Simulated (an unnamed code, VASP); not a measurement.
One calculation of MgSi3N2, two programs

```
Mg Si N
1.0
     0.00000    3.11893    6.06454
     2.85032    0.00000    6.06454
     2.85032    3.11893    0.00000
Mg Si N
1 3 2
Direct
  0.00000 0.00000 0.00000
  0.31445 0.31445 0.68555
  0.68555 0.68555 0.31445
  0.50000 0.50000 0.50000
  0.50000 0.00000 0.50000
  0.00000 0.50000 0.00000
```

Alike in both runs: functional PBE; k mesh 10 × 10 × 10; occupations gaussian, width 0.1 eV; no spin polarisation.

The unnamed code relaxed the structure, and its values are those at the end. VASP's run is a single point on that final structure, the one shown.

```csv
,VASP,unnamed code
version,VASP 6.6.1,unnamed code
potentials or method,"VASP PAW PBE potentials, release 64 (Mg, Si, N)","scalar-relativistic, plane waves, PAW"
plane-wave cutoff (eV),520,420
valence electrons in the cell,24,32
```

```tsv
	VASP	unnamed code	unnamed code less VASP
gap on the k mesh at the Fermi level (eV)	none	none	-
pressure (GPa)	-0.1	0.0	+0.11
```

A gap of «none» marks a metal or a gap that the smearing closes. VASP's potentials hold 24 valence electrons a cell and the unnamed code's 32, so a difference there can come from the potentials and not from the codes.

Cost of the runs:

|  | unnamed code | VASP |
| --- | --- | --- |
| wall time | 142 s | not given |
| run on | 1 thread | 1 core |
| processor | AMD EPYC (Zen 3) | Intel Xeon 6975P-C (Granite Rapids) |
| launch command | `dft run input.yaml --threads 1 --pin off --max-ram 2560MiB --backend cpu --events-out ev --progress --plain --runs-dir out` | `mpirun -np 1 vasp_std > vasp.out` |

Each time is that of a single run on a host shared with other jobs, which can slow it. The unnamed code's time covers its whole relaxation, of 4 steps. The unnamed code was a development build. These times show the scale of the cost.
